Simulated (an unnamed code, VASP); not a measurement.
## One calculation of HfN, two programs

```
Hf N
1.0
     0.00000    2.50654    2.43353
     2.50654    0.00000    2.43353
     2.50654    2.50654    0.00000
Hf N
1 1
Direct
  0.00000 0.00000 0.00000
  0.75000 0.75000 0.75000
```

Change from the starting cell: strain +0.030 along x and y, +0.000 along z, atoms carried along.

Alike in both runs: task single point; functional PBEsol; k mesh 22 × 22 × 22; occupations gaussian, width 0.15 eV; no spin polarisation.

|  | VASP | unnamed code |
| --- | --- | --- |
| version | VASP 6.6.1 | unnamed code |
| potentials or method | VASP PAW PBE potentials, release 64 (Hf_pv, N) | scalar-relativistic, plane waves, PAW |
| plane-wave cutoff (eV) | 520 | 420 |
| valence electrons in the cell | 15 | 31 |

VASP gave:

```
gap on the k mesh at the Fermi level (eV)                     : none
pressure (GPa)                                                : -11.6
traceless stress, the component that is largest in VASP (GPa) : 2.87
```

Problem. Estimate the unnamed code's values.

Solution. gap on the k mesh at the Fermi level (eV): none; pressure (GPa): -10.7; traceless stress, the component that is largest in VASP (GPa): 2.87.

VASP's potentials were made for PBE, not for PBEsol. A gap of «none» marks a metal or a gap that the smearing closes. VASP's potentials hold 15 valence electrons a cell and the unnamed code's 31, so a difference there can come from the potentials and not from the codes.

Spin-orbit coupling is off throughout.

Run times:

- unnamed code: 21 s of wall time on 2 threads of an Intel Xeon Platinum 8259CL (Skylake/Cascade Lake), started by `dft run input.yaml --threads 2 --pin off --max-ram 5120MiB --backend cpu --events-out ev --progress --plain --runs-dir out`.

Each run was timed once on a shared host, so it is rough. A time includes anything else that the run computed. The unnamed code was a development build. These times show the scale of the cost.
